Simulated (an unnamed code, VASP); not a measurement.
**Two plane-wave programs on SiGe**

File INCAR:

```
ALGO = Normal
DIPOL = 0.5 0.5 0.459
EDIFF = 1E-6
ENCUT = 410
GGA = PE
GGA_COMPAT = False
IDIPOL = 3
ISIF = 2
ISMEAR = 0
IVDW = 12
LASPH = True
LCHARG = False
LDIPOL = True
LREAL = False
LWAVE = False
NBANDS = 16
NELM = 120
NELMDL = -8
PREC = Accurate
SIGMA = 0.1
```

The input KPOINTS:

```
k-points
0
Gamma
  9 9 1
```

Contents of POSCAR:

```
SiGe
1.0
    3.9009299137      0.0000000000      0.0000000000
   -1.9504649569      3.3783044037      0.0000000000
    0.0000000000      0.0000000000     18.4848139427
Si Ge
1 1
Direct
    0.0000000000      1.0000000000      0.4752449210
    0.3333333333      0.6666666667      0.4434345656
```

Input for the unnamed code:

```yaml
crystal:
  lattice:
    - [3.9009299137, 0.0, 0.0]
    - [-1.9504649569, 3.3783044037, 0.0]
    - [0.0, 0.0, 18.4848139427]
  atoms:
    - { symbol: Si, position: [0.0, 1.0, 0.475244921] }
    - { symbol: Ge, position: [0.3333333333, 0.6666666667, 0.4434345656] }
basis:
  ecutrho_ratio: 4
kpoints:
  mp_grid: { grid: [9, 9, 1] }
hamiltonian:
  xc: pbe
  pseudopotentials: { kind: paw, paw: { folder: soft_1 } }
  dispersion: d3bj
scf:
  occupations: { method: gaussian, width: 0.1 }
  lower_state_search: "off"
output:
  forces: true
  eigenvalues: true
efield:
  axis: 3
  dipole_correction: true
  ramp_width: 0.04
```

Alike in both runs: task single point; functional PBE; dispersion D3(BJ); k mesh 9 × 9 × 1; occupations gaussian, width 0.1 eV; no spin polarisation.

|  | VASP | unnamed code |
| --- | --- | --- |
| version | VASP 6.6.1 | unnamed code |
| potentials or method | VASP PAW PBE potentials, release 64 (Si, Ge_d) | scalar-relativistic, plane waves, PAW |
| plane-wave cutoff (eV) | 410 | 420 |
| valence electrons in the cell | 18 | 18 |

The unnamed code gave:

| Property | Result |
| --- | --- |
| gap on the k mesh at the Fermi level (eV) | 0.01 |
| rms of the force components (eV/Å) | 0.019 |

**Question.** Estimate VASP's values.

**Answer.** gap on the k mesh at the Fermi level (eV): 0.01; rms of the force components (eV/Å): 0.014.

Atom by atom the forces differ by 0.005 eV/Å (rms over components).

How long it took:

|  | unnamed code | VASP |
| --- | --- | --- |
| wall time | 1.6 s | not given |
| run on | 1 thread | 1 core |
| processor | AMD EPYC 9R45 (Zen 5) | AMD EPYC 7R43 (Zen 3) |
| launch command | `dft run input.yaml --threads 1 --pin off --max-ram 3072MiB --backend cpu --events-out ev --progress --plain --runs-dir out` | `mpirun -np 1 vasp_std > vasp.out` |

Each run was timed once on a shared host, so it is rough. A run may also have computed things that aren't shown. The unnamed code was a development build. These times show the scale of the cost.
